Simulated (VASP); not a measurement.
# Sr2AlO (P6/mmm) in VASP: a series of runs

Runs on Sr2AlO. Level: PBE. Tasks: single point, relaxation of cell and atoms.

Everything below comes from runs of VASP 6.6.1. Logs are shortened: lines on timing, memory, paths and dates and some standing lists are left out, and cuts for length are marked.

## Step 1: The cell of the first run

It takes space group P6/mmm (No. 191, hexagonal). The conventional cell has a = 4.806 Å, b = 4.806 Å, c = 8.478 Å, α = 90.00°, β = 90.00°, γ = 120.00°. Within 3.7 Å of Sr (site symmetry -6m2) lie 6 Sr at 2.77 Å and 6 O at 3.43 Å. Within 2.9 Å of Sr (site symmetry 6/mmm) lie 2 O at 2.22 Å and 6 Al at 2.77 Å. Within 2.8 Å of Sr (site symmetry 6/mmm) lie 2 O at 2.02 Å and 6 Sr at 2.77 Å. Within 3.7 Å of Al (site symmetry -6m2) lie 3 Sr at 2.77 Å and 3 Al at 2.77 Å and 6 O at 3.55 Å. Within 2.7 Å of O (site symmetry 6mm) lie 2 Sr at 2.02 to 2.22 Å.

The cell was generated, and may not be a known phase.

## Step 2: Single point, PBE

Input file INCAR:

```
ALGO     = Normal         # electronic algorithm
EDIFF    = 1E-6           # SCF threshold, eV
ENCUT    = 520            # plane-wave cutoff, eV
GGA      = PE             # functional
ISIF     = 2              # what is computed and relaxed
ISMEAR   = 0              # smearing method
LASPH    = T              # aspherical terms in the spheres
LCHARG   = T              # write CHGCAR
LELF     = T              # ELF
LREAL    = F              # projectors in reciprocal space
LVHAR    = T            
LWAVE    = F              # write WAVECAR
NBANDS   = 39             # bands
NELM     = 80             # most SCF steps
PREC     = Accurate       # precision mode
SIGMA    = 0.1            # smearing width, eV
```

Input file KPOINTS:

```
k-points
0
Gamma
  6 6 2
```

Input file POSCAR:

```
Sr2AlO
1.0
    4.8058890400      0.0000000000      0.0000000000
   -2.4029445200      4.1620220000      0.0000000000
    0.0000000000      0.0000000000      8.4784316900
Sr Al O
4 2 2
Direct
    0.3333333300      0.6666666700      0.0000000000
    0.6666666700      0.3333333300      0.0000000000
    0.0000000000      0.0000000000      0.5000000000
    0.0000000000      0.0000000000      0.0000000000
    0.3333333300      0.6666666700      0.5000000000
    0.6666666700      0.3333333300      0.5000000000
    0.0000000000      0.0000000000      0.2378905300
    0.0000000000      0.0000000000      0.7621094700
```

Potentials or basis: VASP PAW PBE potentials, release 64 (Sr_sv, Al, O).

On the command line:

```console
cat potpaw_PBE.64/Sr_sv/POTCAR potpaw_PBE.64/Al/POTCAR potpaw_PBE.64/O/POTCAR > POTCAR
mpirun -np 1 vasp_std > vasp.out
```

OUTCAR:

```text
EDIFF = 1E-6
   ENCUT = 520
   GGA = PE
   ISIF = 2
   ISMEAR = 0
   LASPH = T
   LREAL = F
   NELM = 80
   PREC = Accurate

 ion  position               nearest neighbor table
   1  0.333  0.667  0.000-   4 2.77   2 2.77   2 2.77   4 2.77   4 2.77   2 2.77   7 3.43   8 3.43
                             8 3.43   7 3.43   8 3.43   7 3.43   5 4.24   5 4.24   3 5.07   3 5.07
   2  0.667  0.333  0.000-   1 2.77   4 2.77   1 2.77   4 2.77   4 2.77   1 2.77   7 3.43   8 3.43
                             7 3.43   8 3.43   7 3.43   8 3.43   6 4.24   6 4.24   3 5.07   3 5.07
   3  0.000  0.000  0.500-   7 2.22   8 2.22   5 2.77   6 2.77   6 2.77   5 2.77   6 2.77   5 2.77
                             4 4.24   4 4.24   2 5.07   2 5.07   1 5.07   1 5.07   2 5.07   1 5.07
   4  0.000  0.000  0.000-   7 2.02   8 2.02   1 2.77   2 2.77   2 2.77   1 2.77   2 2.77   1 2.77
                             3 4.24   3 4.24
   5  0.333  0.667  0.500-   3 2.77   6 2.77   6 2.77   3 2.77   3 2.77   6 2.77   1 4.24   1 4.24

   6  0.667  0.333  0.500-   5 2.77   3 2.77   5 2.77   3 2.77   3 2.77   5 2.77   2 4.24   2 4.24

   7  0.000  0.000  0.238-   4 2.02   3 2.22   1 3.43   2 3.43   2 3.43   1 3.43   2 3.43   1 3.43

   8  0.000  0.000  0.762-   4 2.02   3 2.22   1 3.43   2 3.43   2 3.43   1 3.43   2 3.43   1 3.43

  LATTYP: Found a hexagonal cell.
 ALAT       =     4.8058890400
 C/A-ratio  =     1.7641754979

  Lattice vectors:

 A1 = (   4.8058890400,   0.0000000000,   0.0000000000)
 A2 = (  -2.4029445200,   4.1620220000,   0.0000000000)
 A3 = (   0.0000000000,   0.0000000000,   8.4784316900)

Analysis of symmetry for initial positions (statically):
=====================================================================
 Subroutine PRICEL returns:
 Original cell was already a primitive cell.

 Routine SETGRP: Setting up the symmetry group for a
 hexagonal supercell.

 Subroutine GETGRP returns: Found 24 space group operations
 (whereof 24 operations were pure point group operations)
 out of a pool of 24 trial point group operations.

The static configuration has the point symmetry D_6h.

Analysis of symmetry for dynamics (positions and initial velocities):
=====================================================================
 Subroutine PRICEL returns:
 Original cell was already a primitive cell.

 Routine SETGRP: Setting up the symmetry group for a
 hexagonal supercell.

 Subroutine GETGRP returns: Found 24 space group operations
 (whereof 24 operations were pure point group operations)
 out of a pool of 24 trial point group operations.

The dynamic configuration has the point symmetry D_6h.

 Subroutine INISYM returns: Found 24 space group operations
[... 107 lines left out ...]
   TEBEG  =    0.0;   TEEND  =   0.0 temperature during run
   PSTRESS=    0.0 pullay stress
   NELECT =      58.0000    total number of electrons
   NUPDOWN=      -1.0000    fix difference up-down
   EMIN   =  10.00;   EMAX   =-10.00  energy-range for DOS
   EFERMI =   0.00;   METHOD = LEGACY
   ISMEAR =     0;   SIGMA  =   0.10  broadening in eV -4-tet -1-fermi 0-gaus
   EFERMI_NEDOS =   21; number of points for ismear=-14 and -15
   IALGO  =     38    algorithm
   IMIX   =      4    mixing-type and parameters
     AMIX     =   0.40;   BMIX     =  1.00
     AMIX_MAG =   1.60;   BMIX_MAG =  1.00
  volume/ion in A,a.u.               =      21.20       143.05
  Fermi-wavevector in a.u.,A,eV,Ry     =   1.144861  2.163475 17.833263  1.310708
  Thomas-Fermi vector in A             =   2.281552
   LORBIT       =      0    0 simple, 1 ext, 2 COOP (PROOUT), +10 PAW based schemes
   GGA     = PE    functional components
   LHFCALC =     F    Hartree Fock is set to
   AEXX    =    0.0000 exact exchange contribution
   IVDW    =     0    specifies the selected vdW correction
   LEPSILON=     F    determine dielectric tensor
   LRPA    =     F    only Hartree local field effects (RPA)
 non-spin polarized calculation
 Gauss-broadening in eV      SIGMA  =   0.10
  energy-cutoff  :      520.00
  volume of cell :      169.59
 maximum number of plane-waves:      4587
 NGX is ok and might be reduce to    36

 number of electron      58.0000007 magnetization

 Free energy of the ion-electron system (eV)
  ---------------------------------------------------
  ext. energy  EPLUGINS =         0.00000000
  ---------------------------------------------------
  free energy    TOTEN  =       -15.76653052 eV

  energy without entropy =      -15.73830413  energy(sigma->0) =      -15.75241733

 E-fermi :   4.1710     XC(G=0):  -9.4256

 val. band max:        4.1282929841   @ k =   0.5000   0.0000   0.0000
 cond. band min:       4.2068448211   @ k =   0.3333   0.1667   0.5000
 fundamental gap:      0.0785518370
 Fermi energy:         4.1709956475

 k-point     1 :       0.0000    0.0000    0.0000
  band No.  band energies     occupation
      1     -33.2450      2.00000
      2     -32.2110      2.00000
      3     -30.2426      2.00000
      4     -29.5225      2.00000
      5     -16.2377      2.00000
      6     -16.2377      2.00000
[... 577 lines left out ...]
     38       7.4718      0.00000
     39       7.4718      0.00000

------------------------ aborting loop because EDIFF is reached ----------------------------------------

  FORCE on cell =-STRESS in cart. coord.  units (eV):
  Direction    XX          YY          ZZ          XY          YZ          ZX
  --------------------------------------------------------------------------------------
  -------------------------------------------------------------------------------------
  Total       32.9669038     32.9669039     20.3463889      0.0000000      0.0000000      0.0000000
  in kB      311.4548566    311.4548572    192.2225294      0.0000000      0.0000000      0.0000000
  external PRESSURE =     271.7107477 kB  Pullay stress =       0.0000000 kB

 VOLUME and BASIS-vectors are now :
 -----------------------------------------------------------------------------
  energy-cutoff  :      520.00
  volume of cell :      169.59
      direct lattice vectors                 reciprocal lattice vectors
     4.805889040  0.000000000  0.000000000     0.208078046  0.120133916  0.000000000
    -2.402944520  4.162022000  0.000000000     0.000000000  0.240267831  0.000000000
     0.000000000  0.000000000  8.478431690     0.000000000  0.000000000  0.117946342

 POSITION                                       TOTAL-FORCE (eV/Angst)
 -----------------------------------------------------------------------------------
     -0.00000      2.77468      0.00000         0.000000     -0.000000      0.000000
      2.40294      1.38734      0.00000        -0.000000      0.000000      0.000000
      0.00000      0.00000      4.23922        -0.000000      0.000000      0.000000
      0.00000      0.00000      0.00000        -0.000000      0.000000      0.000000
     -0.00000      2.77468      4.23922        -0.000000      0.000000      0.000000
      2.40294      1.38734      4.23922        -0.000000     -0.000000      0.000000
      0.00000      0.00000      2.01694        -0.000000      0.000000      2.240781
      0.00000      0.00000      6.46149        -0.000000     -0.000000     -2.240781
 -----------------------------------------------------------------------------------
    total drift:                                0.000000     -0.000000     -0.000000

  FREE ENERGIE OF THE ION-ELECTRON SYSTEM (eV)
  ---------------------------------------------------
  free  energy   TOTEN  =       -15.7665305196 eV

  energy  without entropy=      -15.7383041345  energy(sigma->0) =      -15.75241733
```

OSZICAR:

```text
N       E                     dE             d eps       ncg     rms          rms(c)
[... 12 lines left out ...]
DAV:  13    -0.157693067351E+02    0.36948E-02   -0.14817E-02  1389   0.432E-01    0.272E+00
DAV:  14    -0.157679713140E+02    0.13354E-02   -0.28145E-03  1421   0.226E-01    0.151E+00
DAV:  15    -0.157670833505E+02    0.88796E-03   -0.11107E-03  1343   0.163E-01    0.116E+00
DAV:  16    -0.157666555802E+02    0.42777E-03   -0.78693E-04  1421   0.125E-01    0.507E-01
DAV:  17    -0.157665414882E+02    0.11409E-03   -0.27374E-04  1381   0.789E-02    0.155E-01
DAV:  18    -0.157665302102E+02    0.11278E-04   -0.66238E-05  1612   0.395E-02    0.227E-02
DAV:  19    -0.157665315025E+02   -0.12923E-05   -0.40790E-06  1396   0.100E-02    0.768E-03
DAV:  20    -0.157665305196E+02    0.98298E-06   -0.14541E-06   797   0.706E-03
   1 F= -.15766531E+02 E0= -.15752417E+02  d E =-.282264E-01
```

stdout:

```text
POSCAR found type information on POSCAR SrAlO
 POSCAR found :  3 types and       8 ions
 scaLAPACK will be used
 LDA part: xc-table for (Slater+PW92), standard interpolation
 POSCAR, INCAR and KPOINTS ok, starting setup
 FFT: planning ... GRIDC
 FFT: planning ... GRID_SOFT
 FFT: planning ... GRID
 WAVECAR not read
 entering main loop
```

Run time: 55 s. Hardware: 1 thread of Intel Xeon 6975P-C (Granite Rapids), shared host; peak memory 0.31 GiB.

Results:

| Item | Value |
| --- | --- |
| Free energy | -15.7665 eV |
| Pressure | 27.2 GPa |
| Largest force | 2.241 eV/Å |
| Band gap on the k mesh | zero (bands 29 and 30 overlap by 1.49 eV) |

Forces in eV/Å, atoms in the order of the input:
```
Sr   0.000  0.000  0.000
Sr   0.000  0.000  0.000
Sr   0.000  0.000  0.000
Sr   0.000  0.000  0.000
Al   0.000  0.000  0.000
Al   0.000  0.000  0.000
O    0.000  0.000  2.241
O    0.000  0.000 -2.241
```

Caveat: the k points lie up to 0.37 Å⁻¹ apart, too coarse for converged energies and pressures of a metal; forces of over 1 eV/Å act on the atoms, so gaps and moduli don't describe the material at rest.

## Step 3: Single point, PBE

This run uses another cell than the first one, of 41.60 Å³/atom.

Input file INCAR:

```
SYSTEM = Sr2AlO
ALGO = Normal ; EDIFF = 1E-7
ENCUT = 520 ; GGA = PE
ISIF = 2 ; ISMEAR = 0
LASPH = .TRUE. ; LCHARG = .FALSE.
LREAL = .FALSE. ; LWAVE = .FALSE.
NBANDS = 39 ; NELM = 60
PREC = Accurate ; SIGMA = 0.1
```

Input file KPOINTS:

```
k-points
0
G
  6 6 2
  0 0 0
```

Input file POSCAR:

```
Sr2AlO
1.0
    6.5833302088      0.0000000000      0.0000000000
   -3.2916651044      5.7013312024      0.0000000000
    0.0000000000      0.0000000000      8.8661999301
Sr Al O
4 2 2
Direct
    0.3333333333      0.6666666667      0.0000000000
    0.6666666667      0.3333333333      0.0000000000
    0.0000000000      0.0000000000      0.5000000000
    0.0000000000      0.0000000000      0.0000000000
    0.3333333333      0.6666666667      0.5000000000
    0.6666666667      0.3333333333      0.5000000000
    0.0000000000      0.0000000000      0.2473543260
    0.0000000000      0.0000000000      0.7526456740
```

Potentials or basis: VASP PAW PBE potentials, release 64 (Sr_sv, Al, O).

On the command line:

```console
cat potpaw_PBE.64/Sr_sv/POTCAR potpaw_PBE.64/Al/POTCAR potpaw_PBE.64/O/POTCAR > POTCAR
mpirun -np 1 vasp_std > vasp.out
```

OUTCAR:

```text
SYSTEM = Sr2AlO
   EDIFF = 1E-7
   ENCUT = 520
   GGA = PE
   ISIF = 2
   ISMEAR = 0
   LASPH = .TRUE.
   LREAL = .FALSE.
   NELM = 60
   PREC = Accurate

 ion  position               nearest neighbor table
   1  0.333  0.667  0.000-   4 3.80   2 3.80   2 3.80   4 3.80   4 3.80   2 3.80
   2  0.667  0.333  0.000-   1 3.80   4 3.80   1 3.80   4 3.80   4 3.80   1 3.80
   3  0.000  0.000  0.500-   7 2.24   8 2.24   5 3.80   6 3.80   6 3.80   5 3.80   6 3.80   5 3.80
                             4 4.43   4 4.43
   4  0.000  0.000  0.000-   7 2.19   8 2.19   1 3.80   2 3.80   2 3.80   1 3.80   2 3.80   1 3.80
                             3 4.43   3 4.43
   5  0.333  0.667  0.500-   3 3.80   3 3.80   3 3.80
[... 792 lines left out ...]
  in kB        1.6010403      1.6010403      4.2662037      0.0000000     -0.0000000      0.0000000
  external PRESSURE =       2.4894281 kB  Pullay stress =       0.0000000 kB

 VOLUME and BASIS-vectors are now :
 -----------------------------------------------------------------------------
  energy-cutoff  :      520.00
  volume of cell :      332.78
      direct lattice vectors                 reciprocal lattice vectors
     6.583330209  0.000000000  0.000000000     0.151898806  0.087698817  0.000000000
    -3.291665104  5.701331202  0.000000000     0.000000000  0.175397633  0.000000000
     0.000000000  0.000000000  8.866199930     0.000000000  0.000000000  0.112787892

 POSITION                                       TOTAL-FORCE (eV/Angst)
 -----------------------------------------------------------------------------------
     -0.00000      3.80089      0.00000         0.000000     -0.000000      0.000000
      3.29167      1.90044      0.00000        -0.000000      0.000000      0.000000
      0.00000      0.00000      4.43310        -0.000000     -0.000000      0.000000
      0.00000      0.00000      0.00000        -0.000000     -0.000000      0.000000
     -0.00000      3.80089      4.43310         0.000000     -0.000000      0.000000
      3.29167      1.90044      4.43310        -0.000000      0.000000      0.000000
      0.00000      0.00000      2.19309         0.000000      0.000000      0.019681
      0.00000      0.00000      6.67311        -0.000000     -0.000000     -0.019681
 -----------------------------------------------------------------------------------
    total drift:                               -0.000000      0.000000     -0.000000

  FREE ENERGIE OF THE ION-ELECTRON SYSTEM (eV)
  ---------------------------------------------------
  free  energy   TOTEN  =       -24.2292362709 eV

  energy  without entropy=      -24.1603247733  energy(sigma->0) =      -24.19478052
```

OSZICAR:

```text
N       E                     dE             d eps       ncg     rms          rms(c)
DAV:   1     0.405437585216E+03    0.40544E+03   -0.25261E+04  1108   0.125E+03
[... 23 lines left out ...]
DAV:  25    -0.242292419120E+02    0.71297E-05   -0.22464E-05  1415   0.178E-02    0.102E-01
DAV:  26    -0.242292365263E+02    0.53858E-05   -0.26034E-05  1627   0.186E-02    0.231E-02
DAV:  27    -0.242292362859E+02    0.24043E-06   -0.43114E-06  1377   0.669E-03    0.593E-03
DAV:  28    -0.242292362526E+02    0.33230E-07   -0.14181E-06  1257   0.432E-03    0.102E-02
DAV:  29    -0.242292364552E+02   -0.20262E-06   -0.21842E-07  1026   0.174E-03    0.207E-02
DAV:  30    -0.242292362536E+02    0.20169E-06   -0.27517E-07   941   0.191E-03    0.368E-03
DAV:  31    -0.242292362709E+02   -0.17375E-07   -0.46652E-08   728   0.886E-04
   1 F= -.24229236E+02 E0= -.24194781E+02  d E =-.689115E-01
```

stdout:

```text
POSCAR found type information on POSCAR SrAlO
 POSCAR found :  3 types and       8 ions
 scaLAPACK will be used
 LDA part: xc-table for (Slater+PW92), standard interpolation
 POSCAR, INCAR and KPOINTS ok, starting setup
 FFT: planning ... GRIDC
 FFT: planning ... GRID_SOFT
 FFT: planning ... GRID
 WAVECAR not read
 entering main loop
```

Run time: 3.9 min. Hardware: 1 thread of Intel Xeon 6975P-C (Granite Rapids), shared host; peak memory 0.52 GiB.

Results:

- Free energy: -24.2292 eV
- Pressure: 0.2 GPa
- Largest force: 0.020 eV/Å
- Band gap on the k mesh: zero (bands 29 and 30 overlap by 0.15 eV)

Forces on the atoms (eV/Å):
```
Sr   0.000  0.000  0.000
Sr   0.000  0.000  0.000
Sr   0.000  0.000  0.000
Sr   0.000  0.000  0.000
Al   0.000  0.000  0.000
Al   0.000  0.000  0.000
O    0.000  0.000  0.020
O    0.000  0.000 -0.020
```

Levels at points of the mesh, in eV from the Fermi level:
| k point | band 25 | band 26 | band 27 | band 28 | band 29 | band 30 | band 31 | band 32 | band 33 | band 34 |
| --- | --- | --- | --- | --- | --- | --- | --- | --- | --- | --- |
| (0.00, 0.00, 0.00) | -1.31 | -1.31 | -0.50 | -0.32 | -0.32 | -0.03 | 1.16 | 1.16 | 1.47 | 1.47 |
| (0.50, 0.00, 0.00) | -1.40 | -0.56 | -0.46 | -0.14 | -0.13 | -0.03 | 0.28 | 0.40 | 0.45 | 1.08 |
| (0.00, 0.00, 0.50) | -1.50 | -1.40 | -1.25 | -0.33 | -0.33 | -0.15 | 1.03 | 1.03 | 1.20 | 1.46 |
| (0.50, 0.00, 0.50) | -1.43 | -1.26 | -0.80 | -0.60 | -0.17 | 0.01 | 0.03 | 0.55 | 0.88 | 1.04 |

(Part 1 of 2 ends here.)

The gap in the log of VASP goes by the Fermi energy; the results here count the filled bands.